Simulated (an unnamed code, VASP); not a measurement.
In4Sb3As in VASP and in the unnamed code

The input POSCAR:

```
In4Sb3As
1.0
   -3.1576219190      3.1576219190      6.3069615675
    3.1576219190     -3.1576219190      6.3069615675
    3.1576219190      3.1576219190     -6.3069615675
As In Sb
1 4 3
Direct
    0.0000000000      0.0000000000      0.0000000000
    0.6407753707      0.6407753707      0.5231031642
    0.8823277936      0.3592246293      0.0000000000
    0.1176722064      0.1176722064      0.4768968358
    0.3592246293      0.8823277936      0.0000000000
    0.2500000000      0.7500000000      0.5000000000
    0.5000000000      0.5000000000      0.0000000000
    0.7500000000      0.2500000000      0.5000000000
```

INCAR.step1

```
SYSTEM = In4Sb3As
ALGO = Normal
EDIFF = 1E-4
ENCUT = 520
GGA = PE
ISMEAR = -1
LASPH = .TRUE.
LCHARG = .FALSE.
LREAL = .FALSE.
LWAVE = .TRUE.
NBANDS = 46
NELM = 60
PREC = Accurate
SIGMA = 0.02
```

INCAR.step2

```
SYSTEM = In4Sb3As
ALGO = Normal
EDIFF = 1E-6
ENCUT = 520
ISIF = 2
ISMEAR = -1
ISTART = 1
LASPH = .TRUE.
LCHARG = .FALSE.
LMIXTAU = .TRUE.
LREAL = .FALSE.
LWAVE = .FALSE.
METAGGA = R2SCAN
NBANDS = 46
NELM = 60
PREC = Accurate
SIGMA = 0.02
```

File KPOINTS:

```
k-points
0
G
  6 6 6
  0 0 0
```

Input for the unnamed code:

```yaml
crystal:
  lattice:
    - [-3.157621919, 3.157621919, 6.3069615675]
    - [3.157621919, -3.157621919, 6.3069615675]
    - [3.157621919, 3.157621919, -6.3069615675]
  atoms:
    - { symbol: As, position: [0.0, 0.0, 0.0] }
    - { symbol: In, position: [0.6407753707, 0.6407753707, 0.5231031642] }
    - { symbol: Sb, position: [0.25, 0.75, 0.5] }
    - { symbol: In, position: [0.8823277936, 0.3592246293, 0.0] }
    - { symbol: Sb, position: [0.5, 0.5, 0.0] }
    - { symbol: In, position: [0.1176722064, 0.1176722064, 0.4768968358] }
    - { symbol: Sb, position: [0.75, 0.25, 0.5] }
    - { symbol: In, position: [0.3592246293, 0.8823277936, 0.0] }
kpoints:
  mp_grid: { grid: [6, 6, 6] }
hamiltonian:
  xc: r2scan
scf:
  occupations: { method: fermi_dirac, width: 0.02 }
  n_extra_bands: 6
output:
  forces: true
  stress: true
  eigenvalues: true
```

Alike in both runs: task single point; functional r2SCAN; k mesh 6 × 6 × 6; occupations fermi-dirac, width 0.02 eV; no spin polarisation.

|  | VASP | unnamed code |
| --- | --- | --- |
| version | VASP 6.6.1 | unnamed code |
| potentials or method | VASP PAW PBE potentials, release 64 (As, In_d, Sb) | plane waves, PAW |
| plane-wave cutoff (eV) | 520 | 500 |
| valence electrons in the cell | 72 | 112 |

|  | VASP | unnamed code | unnamed code less VASP |
| --- | --- | --- | --- |
| pressure (GPa) | 3.4 | 3.3 | -0.06 |
| rms of the force components (eV/Å) | 0.008 | 0.008 | +0.0009 |

VASP's potentials were made for PBE, not for r2SCAN. With one functional, cell and mesh, what is left measures potentials, basis and numerics. VASP's potentials hold 72 valence electrons a cell and the unnamed code's 112, so a difference there can come from the potentials and not from the codes.

Neither program's run includes spin-orbit coupling.

Time and hardware:

|  | VASP | unnamed code |
| --- | --- | --- |
| wall time | not given | 45 s |
| run on | 1 core | 2 threads |
| processor | Intel Xeon 8259CL | Arm Neoverse V2 |
| launch command | `mpirun -np 1 vasp_std > vasp.out` | `dft run input.yaml --threads 2 --pin off --max-ram 3686MiB --backend cpu --events-out ev --progress --plain --runs-dir out` |

Each run was timed once on a shared host, so it is rough. A time includes anything else that the run computed. The unnamed code was a development build. These times show the scale of the cost.
